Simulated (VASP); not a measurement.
Set up this calculation in VASP 6.6.1, as the native input.

- Task: single point
- Functional: PBE
- Potentials or basis: VASP PAW PBE potentials, release 64 (Si, N)
- Cutoff: 600 eV
- k mesh: 4 × 4 × 4
- Occupations: gaussian, width 0.2 eV
- Spin: no spin polarisation
- Dipole correction: no
- Further INCAR settings: ALGO = Normal; EDIFF = 1e-06; NBANDS = 22

The structure of Si5N lies in POSCAR:

```
Si5N
1.0
   -3.1388596539      3.1388596539      3.0571306793
    3.1388596539     -3.1388596539      3.0571306793
    3.1388596539      3.1388596539     -3.0571306793
Si N
5 1
Direct
   -0.0343126284      0.2279971411      0.2623097695
   -0.0343126284      0.7033776021      0.7376902305
    0.7720028589      1.0343126284      0.7376902305
    0.2966223979      1.0343126284      0.2623097695
    0.2500000000      0.7500000000      0.5000000000
    0.7500000000      0.2500000000      0.5000000000
```

The cell was generated, and may not be a known phase.

The input as run:

INCAR

```
SYSTEM = Si5N
ALGO = Normal
EDIFF = 1E-6
ENCUT = 600
GGA = PE
GGA_COMPAT = .FALSE.
ISIF = 2
ISMEAR = 0
LASPH = .TRUE.
LCHARG = .FALSE.
LREAL = .FALSE.
LWAVE = .FALSE.
NBANDS = 22
NELM = 120
PREC = Accurate
SIGMA = 0.2
```

KPOINTS

```
k-points
0
G
  4 4 4
  0 0 0
```

Potentials or basis: VASP PAW PBE potentials, release 64 (Si, N).

The run is started by

```console
$ cat potpaw_PBE.64/Si/POTCAR potpaw_PBE.64/N/POTCAR > POTCAR
$ mpirun -np 1 vasp_std > vasp.out
```

It gave:

```yaml
Pressure: -0.4 GPa
Largest_force: 0.036 eV/Å
Band_gap_on_the_k_mesh: zero (an odd number of electrons rules out a gap without spin polarisation)
```

Caveat: an odd number of electrons without spin polarisation forces a metal; a magnetic or distorted state may lie lower.

Run time: 43 s on 1 thread of Intel Xeon 8481C, with other jobs on the host, peak memory 0.31 GiB.
